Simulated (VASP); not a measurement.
Input of a VASP 6.6.1 run:

Contents of INCAR:

```
SYSTEM = GaP
ALGO = Normal
EDIFF = 1E-6
ENCUT = 500
GGA = PE
GGA_COMPAT = .FALSE.
ISIF = 2
ISMEAR = 0
LASPH = .TRUE.
LCHARG = .FALSE.
LREAL = .FALSE.
LWAVE = .FALSE.
NBANDS = 46
NELM = 120
PREC = Accurate
SIGMA = 0.05
```

KPOINTS

```
k-points
0
G
  6 6 6
  0 0 0
```

POSCAR

```
GaP
1.0
    5.5050736220      0.0000000000      0.0000000000
    0.0000000000     -5.5050736220      0.0000000000
    0.0000000000      0.0000000000     -5.5050736220
Ga P
4 4
Direct
    0.0000000000      0.0000000000      0.0000000000
    0.5000000000      0.5000000000      0.0000000000
    0.5000000000      0.0000000000      0.5000000000
    0.0000000000      0.5000000000      0.5000000000
    0.7709752061      0.7709752061      0.7709752061
    0.2500000000      0.2500000000      0.7500000000
    0.2500000000      0.7500000000      0.2500000000
    0.7500000000      0.2500000000      0.2500000000
```

Potentials or basis: VASP PAW PBE potentials, release 64 (Ga_d, P).

Command:

```bash
$ cat potpaw_PBE.64/Ga_d/POTCAR potpaw_PBE.64/P/POTCAR > POTCAR
$ mpirun -np 1 vasp_std > vasp.out
```

(1) Predict the pressure.

(2) Estimate the largest force.

(3) Predict the band gap on the k mesh.

Results:

(1) 0.4 GPa.

(2) 2.959 eV/Å.

(3) 1.44 eV.

Caveat: the cell differs from its parent crystal (atom 5 (P) moved +0.200 Å towards its neighbour atom 1 (Ga) at 2.384 Å); forces of over 1 eV/Å act on the atoms, so gaps and moduli don't describe the material at rest.

Run time: the PBE single point behind this (8 atoms in its input) needed 1.9 min (wall time) on one MPI rank of AMD EPYC 9R45 (Zen 5). The host was shared with other jobs.
